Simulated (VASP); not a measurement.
# NaTa3O2 (P-3m1) in VASP: a series of runs

Runs on NaTa3O2. Level: PBE. Tasks: single point.

All numbers are computed with VASP 6.6.1; they aren't measurements. Logs are shortened: lines on timing, memory, paths and dates and some standing lists are left out, and cuts for length are marked.

## Step 1: The cell of the first run

Symmetry: P-3m1, No. 164, trigonal system. Conventional cell: a = 3.107 Å, b = 3.107 Å, c = 9.804 Å, α = 90.00°, β = 90.00°, γ = 120.00°. Within 3.2 Å of Na (site symmetry -3m) lie 6 O at 2.28 Å and 6 Na at 3.11 Å and 6 Ta at 3.18 Å. Within 4.0 Å of Ta (site symmetry -3m) lie 12 Ta at 2.90 to 3.11 Å and 6 O at 3.93 Å. Within 2.9 Å of Ta (site symmetry 3m) lie 3 O at 2.17 Å and 3 Ta at 2.90 Å. O (site symmetry 3m) has 3 Ta at 2.17 Å and 3 Na at 2.28 Å within 2.9 Å.

The cell was generated, and may not be a known phase.

## Step 2: Single point, PBE

File INCAR:

```
  PREC = Accurate
  ENCUT = 600
  EDIFF = 1E-6
  ISMEAR = 0
  SIGMA = 0.1
  LREAL = F
  LASPH = T
  NELM = 120
  ALGO = Normal
  ISIF = 2
  LWAVE = F
  LCHARG = F
  GGA = PE
  NBANDS = 35
  GGA_COMPAT = F
```

File KPOINTS:

```
Automatic mesh
0
Gamma
  6 6 2
```

File POSCAR:

```
NaTa3O2
1.0
    3.1070464094      0.0000000000      0.0000000000
   -1.5535232047      2.6907811213      0.0000000000
    0.0000000000      0.0000000000      9.8042604842
Na Ta O
1 3 2
Direct
    0.0000000000      0.0000000000      0.5000000000
    0.0000000000      0.0000000000      0.0000000000
    0.6666666667      0.3333333333      0.7680601893
    0.3333333333      0.6666666667      0.2319398107
    0.6666666667      0.3333333333      0.3571711670
    0.3333333333      0.6666666667      0.6428288330
```

Potentials or basis: VASP PAW PBE potentials, release 64 (Na_pv, Ta_pv, O).

Run with:

```console
$ cat potpaw_PBE.64/Na_pv/POTCAR potpaw_PBE.64/Ta_pv/POTCAR potpaw_PBE.64/O/POTCAR > POTCAR
$ mpirun -np 1 vasp_std > vasp.out
```

OUTCAR:

```text
PREC = Accurate
   ENCUT = 600
   EDIFF = 1E-6
   ISMEAR = 0
   LREAL = F
   LASPH = T
   NELM = 120
   ISIF = 2
   GGA = PE

 ion  position               nearest neighbor table
   1  0.000  0.000  0.500-   5 2.28   6 2.28   5 2.28   6 2.28   5 2.28   6 2.28   3 3.18   4 3.18
                             4 3.18   3 3.18   3 3.18   4 3.18
   2  0.000  0.000  0.000-   3 2.90   4 2.90   3 2.90   4 2.90   3 2.90   4 2.90
   3  0.667  0.333  0.768-   6 2.17   6 2.17   6 2.17   2 2.90   2 2.90   2 2.90   1 3.18   1 3.18
                             1 3.18
   4  0.333  0.667  0.232-   5 2.17   5 2.17   5 2.17   2 2.90   2 2.90   2 2.90   1 3.18   1 3.18
                             1 3.18
   5  0.667  0.333  0.357-   4 2.17   4 2.17   4 2.17   1 2.28   1 2.28   1 2.28
   6  0.333  0.667  0.643-   3 2.17   3 2.17   3 2.17   1 2.28   1 2.28   1 2.28

  LATTYP: Found a hexagonal cell.
 ALAT       =     3.1070464094
 C/A-ratio  =     3.1554921274

  Lattice vectors:

 A1 = (   3.1070464094,   0.0000000000,   0.0000000000)
 A2 = (  -1.5535232047,   2.6907811213,   0.0000000000)
 A3 = (   0.0000000000,   0.0000000000,   9.8042604842)

Analysis of symmetry for initial positions (statically):
=====================================================================
 Subroutine PRICEL returns:
 Original cell was already a primitive cell.

 Routine SETGRP: Setting up the symmetry group for a
 hexagonal supercell.

 Subroutine GETGRP returns: Found 12 space group operations
 (whereof 12 operations were pure point group operations)
 out of a pool of 24 trial point group operations.

The static configuration has the point symmetry D_3d.

Analysis of symmetry for dynamics (positions and initial velocities):
=====================================================================
 Subroutine PRICEL returns:
 Original cell was already a primitive cell.

 Routine SETGRP: Setting up the symmetry group for a
 hexagonal supercell.

 Subroutine GETGRP returns: Found 12 space group operations
 (whereof 12 operations were pure point group operations)
 out of a pool of 24 trial point group operations.

The dynamic configuration has the point symmetry D_3d.

 Subroutine INISYM returns: Found 12 space group operations
 (whereof 12 operations are pure point group operations),
 and found     1 'primitive' translations

----------------------------------------------------------------------------------------

                                     Primitive cell

  volume of cell :      81.9674

  direct lattice vectors                    reciprocal lattice vectors
     3.107046409  0.000000000  0.000000000     0.321849071  0.185819648  0.000000000
    -1.553523205  2.690781121  0.000000000     0.000000000  0.371639295  0.000000000
     0.000000000  0.000000000  9.804260484     0.000000000  0.000000000  0.101996474

  length of vectors
     3.107046409  3.107046409  9.804260484     0.371639295  0.371639295  0.101996474

  position of ions in fractional coordinates (direct lattice)
     0.000000000  0.000000000  0.500000000
     0.000000000  0.000000000  0.000000000
     0.666666667  0.333333333  0.768060189
     0.333333333  0.666666667  0.231939811
     0.666666667  0.333333333  0.357171167
     0.333333333  0.666666667  0.642828833

  ion indices of the primitive-cell ions
   primitive index   ion index
                 1           1
                 2           2
                 3           3
                 4           4
                 5           5
                 6           6

----------------------------------------------------------------------------------------

 KPOINTS: Automatic mesh

Automatic generation of k-mesh.
 Grid dimensions read from file:
 generate k-points for:    6    6    2

 Generating k-lattice:

  Cartesian coordinates                     Fractional coordinates (reciprocal lattice)
     0.053641512  0.030969941  0.000000000     0.166666667  0.000000000  0.000000000
     0.000000000  0.061939883  0.000000000     0.000000000  0.166666667  0.000000000
     0.000000000  0.000000000  0.050998237     0.000000000  0.000000000  0.500000000

  Length of vectors
     0.061939883  0.061939883  0.050998237

  Shift w.r.t. Gamma in fractional coordinates (k-lattice)
     0.000000000  0.000000000  0.000000000

 Subroutine IBZKPT returns following result:
 ===========================================

 Found     14 irreducible k-points:

 Following reciprocal coordinates:
            Coordinates               Weight
  0.000000  0.000000  0.000000      1.000000
  0.166667 -0.000000  0.000000      6.000000
  0.333333 -0.000000  0.000000      6.000000
  0.500000  0.000000  0.000000      3.000000
  0.166667  0.166667  0.000000      6.000000
  0.333333  0.166667  0.000000     12.000000
  0.333333  0.333333  0.000000      2.000000
  0.000000  0.000000  0.500000      1.000000
  0.166667 -0.000000  0.500000      6.000000
  0.333333 -0.000000  0.500000      6.000000
  0.500000  0.000000  0.500000      3.000000
  0.166667  0.166667  0.500000      6.000000
  0.333333  0.166667  0.500000     12.000000
  0.333333  0.333333  0.500000      2.000000
   k-points           NKPTS =     14   k-points in BZ     NKDIM =     14   number of bands    NBANDS=     35
   number of dos      NEDOS =    301   number of ions     NIONS =      6
   total plane-waves  NPLWV =  62720
   dimension x,y,z NGX =    28 NGY =   28 NGZ =   80
   dimension x,y,z NGXF=    56 NGYF=   56 NGZF=  160
   ions per type =               1   3   2
   NGX,Y,Z   is equivalent  to a cutoff of  14.98, 14.98, 13.57 a.u.
   NGXF,Y,Z  is equivalent  to a cutoff of  29.96, 29.96, 27.13 a.u.
 SYSTEM =  unknown system
   PREC   = accura    normal or accurate (medium, high low for compatibility)
   ISTART =      0    job   : 0-new  1-cont  2-samecut
   ICHARG =      2    charge: 1-file 2-atom 10-const
   ISPIN  =      1    spin polarized calculation?
   LNONCOLLINEAR =      F non collinear calculations
   LSORBIT =      F    spin-orbit coupling
   LASPH  =      T    aspherical Exc in radial PAW
   ENCUT  =  600.0 eV  44.10 Ry    6.64 a.u.   6.21  6.21 19.58*2*pi/ulx,y,z
   NELM   =    120;   NELMIN=  2; NELMDL= -5     # of ELM steps
   EDIFF  = 0.1E-05   stopping-criterion for ELM
   LREAL  =      F    real-space projection
   EDIFFG = 0.1E-04   stopping-criterion for IOM
   NSW    =      0    number of steps for IOM
   IBRION =     -1    ionic relax: 0-MD 1-quasi-New 2-CG
   NFREE  =      0    steps in history (QN), initial steepest desc. (CG)
   ISIF   =      2    stress and relaxation
   ISYM   =      2    0-nonsym 1-usesym 2-fastsym
   POTIM  = 0.5000    time-step for ionic-motion
   TEBEG  =    0.0;   TEEND  =   0.0 temperature during run
   PSTRESS=    0.0 pullay stress
   NELECT =      52.0000    total number of electrons
   NUPDOWN=      -1.0000    fix difference up-down
   EMIN   =  10.00;   EMAX   =-10.00  energy-range for DOS
   EFERMI =   0.00;   METHOD = LEGACY
   ISMEAR =     0;   SIGMA  =   0.10  broadening in eV -4-tet -1-fermi 0-gaus
   EFERMI_NEDOS =   21; number of points for ismear=-14 and -15
   IALGO  =     38    algorithm
   IMIX   =      4    mixing-type and parameters
     AMIX     =   0.40;   BMIX     =  1.00
     AMIX_MAG =   1.60;   BMIX_MAG =  1.00
  volume/ion in A,a.u.               =      13.66        92.19
  Fermi-wavevector in a.u.,A,eV,Ry     =   1.406681  2.658242 26.922548  1.978751
  Thomas-Fermi vector in A             =   2.529017
   LORBIT       =      0    0 simple, 1 ext, 2 COOP (PROOUT), +10 PAW based schemes
   GGA     = PE    functional components
   LHFCALC =     F    Hartree Fock is set to
   AEXX    =    0.0000 exact exchange contribution
   IVDW    =     0    specifies the selected vdW correction
   LEPSILON=     F    determine dielectric tensor
   LRPA    =     F    only Hartree local field effects (RPA)
 non-spin polarized calculation
 Gauss-broadening in eV      SIGMA  =   0.10
  energy-cutoff  :      600.00
  volume of cell :       81.97
 maximum number of plane-waves:      2775
 NGX is ok and might be reduce to    28
   NGX = 13   NGY = 13   NGZ = 39

 number of electron      52.0000007 magnetization

 Free energy of the ion-electron system (eV)
  ---------------------------------------------------
  ext. energy  EPLUGINS =         0.00000000
  ---------------------------------------------------
  free energy    TOTEN  =       -54.81147808 eV

  energy without entropy =      -54.80240256  energy(sigma->0) =      -54.80694032

 E-fermi :   6.1195     XC(G=0): -11.9597

 val. band max:        6.0615674647   @ k =   0.5000   0.0000   0.0000
 cond. band min:       6.1328429657   @ k =   0.0000   0.0000   0.0000
 fundamental gap:      0.0712755010
 Fermi energy:         6.1194975070

 k-point     1 :       0.0000    0.0000    0.0000
  band No.  band energies     occupation
      1     -29.3405      2.00000
      2     -29.1710      2.00000
      3     -28.8426      2.00000
      4     -28.8426      2.00000
      5     -28.8353      2.00000
      6     -28.8353      2.00000
[... 27 lines left out ...]
     34       8.8919      0.00000
     35       9.1023      0.00000

 k-point     2 :       0.1667   -0.0000    0.0000
  band No.  band energies     occupation
      1     -29.2835      2.00000
      2     -29.1647      2.00000
      3     -29.0122      2.00000
      4     -28.9853      2.00000
      5     -28.8791      2.00000
      6     -28.8688      2.00000
[... 27 lines left out ...]
     34       8.8801      0.00000
     35       9.4606      0.00000

 k-point     3 :       0.3333   -0.0000    0.0000
  band No.  band energies     occupation
      1     -29.3406      2.00000
      2     -29.2937      2.00000
      3     -29.1661      2.00000
      4     -29.1181      2.00000
      5     -28.9511      2.00000
      6     -28.9352      2.00000
[... 27 lines left out ...]
     34      10.1262      0.00000
     35      10.1758      0.00000
[... 343 lines left out ...]
 k-point    13 :       0.3333    0.1667    0.5000
  band No.  band energies     occupation
      1     -29.4047      2.00000
      2     -29.3549      2.00000
      3     -29.1534      2.00000
      4     -29.0975      2.00000
      5     -29.0555      2.00000
      6     -29.0428      2.00000
[... 27 lines left out ...]
     34      11.0203      0.00000
     35      11.3731      0.00000

 k-point    14 :       0.3333    0.3333    0.5000
  band No.  band energies     occupation
      1     -29.2921      2.00000
      2     -29.2921      2.00000
      3     -29.2866      2.00000
      4     -29.2145      2.00000
      5     -29.0880      2.00000
      6     -29.0880      2.00000
[... 27 lines left out ...]
     34      10.6331      0.00000
     35      10.6331      0.00000

------------------------ aborting loop because EDIFF is reached ----------------------------------------

  FORCE on cell =-STRESS in cart. coord.  units (eV):
  Direction    XX          YY          ZZ          XY          YZ          ZX
  --------------------------------------------------------------------------------------
  -------------------------------------------------------------------------------------
  Total       -1.7108973     -1.7108973      6.8870900      0.0000000      0.0000000      0.0000000
  in kB      -33.4421028    -33.4421028    134.6186978      0.0000000      0.0000000      0.0000000
  external PRESSURE =      22.5781640 kB  Pullay stress =       0.0000000 kB

 VOLUME and BASIS-vectors are now :
 -----------------------------------------------------------------------------
  energy-cutoff  :      600.00
  volume of cell :       81.97
      direct lattice vectors                 reciprocal lattice vectors
     3.107046409  0.000000000  0.000000000     0.321849071  0.185819648  0.000000000
    -1.553523205  2.690781121  0.000000000     0.000000000  0.371639295  0.000000000
     0.000000000  0.000000000  9.804260484     0.000000000  0.000000000  0.101996474

 POSITION                                       TOTAL-FORCE (eV/Angst)
 -----------------------------------------------------------------------------------
      0.00000      0.00000      4.90213         0.000000     -0.000000      0.000000
      0.00000      0.00000      0.00000         0.000000     -0.000000      0.000000
      1.55352      0.89693      7.53026         0.000000      0.000000      0.205862
     -0.00000      1.79385      2.27400        -0.000000     -0.000000     -0.205862
      1.55352      0.89693      3.50180        -0.000000      0.000000     -0.290586
     -0.00000      1.79385      6.30246         0.000000     -0.000000      0.290586
 -----------------------------------------------------------------------------------
    total drift:                               -0.000000      0.000000      0.000000

  FREE ENERGIE OF THE ION-ELECTRON SYSTEM (eV)
  ---------------------------------------------------
  free  energy   TOTEN  =       -54.8114780829 eV

  energy  without entropy=      -54.8024025635  energy(sigma->0) =      -54.80694032
```

Wall time 1.8 min (1 thread of Intel Xeon 8259CL, shared host); peak memory 0.26 GiB.

Results:

* Free energy: -54.8115 eV
* Pressure: 2.3 GPa
* Largest force: 0.291 eV/Å
* Band gap on the k mesh: zero (bands 26 and 27 overlap by 0.08 eV)

Forces in eV/Å, atoms in the order of the input:
```
Na   0.000  0.000  0.000
Ta   0.000  0.000  0.000
Ta   0.000  0.000  0.206
Ta   0.000  0.000 -0.206
O    0.000  0.000 -0.291
O    0.000  0.000  0.291
```

Caveat: the k points lie up to 0.39 Å⁻¹ apart; spin-orbit coupling is left out, which moves the levels of the heavy elements.

## Step 3: Single point, PBE

This run uses another cell than the first one, of 14.02 Å³/atom.

File INCAR:

```
SYSTEM = NaTa3O2
  PREC = Accurate
  ENCUT = 600
  EDIFF = 1E-6
  ISMEAR = 0
  SIGMA = 0.2
  LREAL = .FALSE.
  LASPH = .TRUE.
  NELM = 120
  ALGO = Normal
  ISIF = 2
  LWAVE = .FALSE.
  LCHARG = .FALSE.
  GGA = PE
  NBANDS = 35
  GGA_COMPAT = .FALSE.
```

File KPOINTS:

```
regular mesh
0
G
  6 6 2
  0 0 0
```

File POSCAR:

```
NaTa3O2
1.0
    3.0403722277      0.0000000000      0.0000000000
   -1.5201861138      2.6330395861      0.0000000000
    0.0000000000      0.0000000000     10.5079586965
Na Ta O
1 3 2
Direct
    0.0000000000      0.0000000000      0.5000000000
    0.3333333333      0.6666666667      0.2248438668
    0.6666666667      0.3333333333      0.7751561332
    0.0000000000      0.0000000000      0.0000000000
    0.6666666667      0.3333333333      0.3467712527
    0.3333333333      0.6666666667      0.6532287473
```

Potentials or basis: VASP PAW PBE potentials, release 64 (Na_pv, Ta_pv, O).

Run with:

```console
$ cat potpaw_PBE.64/Na_pv/POTCAR potpaw_PBE.64/Ta_pv/POTCAR potpaw_PBE.64/O/POTCAR > POTCAR
$ mpirun -np 1 vasp_std > vasp.out
```

Run time: 82 s. Hardware: 1 thread of Intel Xeon 8259CL, shared host; peak memory 0.23 GiB.

Results (log left out):

| Quantity | Value |
| --- | --- |
| Free energy | -55.1499 eV |
| Pressure | -0.2 GPa |
| Largest force | 0.086 eV/Å |
| Band gap on the k mesh | zero (bands 26 and 27 overlap by 0.01 eV) |

Forces on the atoms (eV/Å):
```
Na   0.000  0.000  0.000
Ta   0.000  0.000 -0.083
Ta   0.000  0.000  0.083
Ta   0.000  0.000  0.000
O    0.000  0.000  0.086
O    0.000  0.000 -0.086
```

Stress tensor (GPa, compression positive):
```
-0.31  0.00  0.00
 0.00 -0.31  0.00
 0.00  0.00  0.04
```

Levels at points of the mesh, in eV from the Fermi level:
| k point | band 23 | band 24 | band 25 | band 26 | band 27 | band 28 | band 29 | band 30 |
| --- | --- | --- | --- | --- | --- | --- | --- | --- |
| (0.00, 0.00, 0.00) | -2.41 | -0.15 | -0.03 | -0.03 | 0.52 | 0.85 | 0.85 | 0.93 |
| (0.50, 0.00, 0.00) | -2.38 | -1.79 | -1.06 | -0.35 | -0.03 | 0.65 | 2.98 | 4.42 |
| (0.00, 0.00, 0.50) | -2.43 | -0.27 | -0.03 | -0.03 | 0.65 | 0.83 | 0.83 | 0.95 |
| (0.50, 0.00, 0.50) | -2.29 | -1.97 | -1.08 | -0.28 | -0.03 | 0.65 | 2.98 | 4.29 |

Caveat: the k points lie up to 0.40 Å⁻¹ apart; spin-orbit coupling is left out, which moves the levels of the heavy elements.

[end of part 1 of 2]

The gap in the log of VASP goes by the Fermi energy; the results here count the filled bands.